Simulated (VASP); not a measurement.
The system is NiO.

```
Ni O
1.0
     0.00955    2.05005    2.05002
     2.06922   -0.00052    2.06009
     2.07073    2.06164   -0.00203
Ni O
1 1
Direct
  0.01213 0.01221 0.98143
  0.49897 0.53086 0.48120
```

Base run:

```yaml
Program: VASP 6.6.1
Functional: r2SCAN
Potentials_or_basis: VASP PAW PBE potentials, release 64 (Ni, O)
Cutoff: 660 eV
k_mesh: 7 × 7 × 7
Occupations: tetrahedron
Spin: collinear spin, ferromagnetic start
Starting_moments: "[1.82, 0.32] μB"
```

Its results: band gap on the k mesh 0.66 eV (least direct gap 1.91 eV); pressure 12.1 GPa; net moment 2.00 μB per cell; largest force 0.217 eV/Å.

Q: The run is repeated on the same cell with these changes: spin from collinear spin, ferromagnetic start to collinear spin; moments at the start from [1.82, 0.32] to [0.13, 0.13]. What comes out?

A: Band gap on the k mesh zero (filled and empty bands overlap); pressure -1.9 GPa; net moment 0.00 μB per cell; largest force 0.363 eV/Å.

Caveats: some runs use coarse meshes; the PAW data sets were made with another functional, which shifts forces and pressure a little; the cell stands under pressure (at least some runs); a cell with one magnetic atom can't hold antiferromagnetic order, which such compounds often take (at least some runs); semilocal functionals often make such compounds metallic where correlation or magnetic order opens a gap, which also shifts bond lengths (at least some runs); tetrahedron occupations give inexact forces and stress in metals (at least some runs).

A k mesh can miss the band edges.

Time and hardware: of two timed runs behind this (r2SCAN single point; inputs of 2 atoms), the shorter needed 5.3 min of wall time and the longer 13 min, on one MPI rank of virtual AMD Turin. Launch command: `mpirun -np 1 vasp_std > vasp.out`. The hosts were shared, so the times are rough.
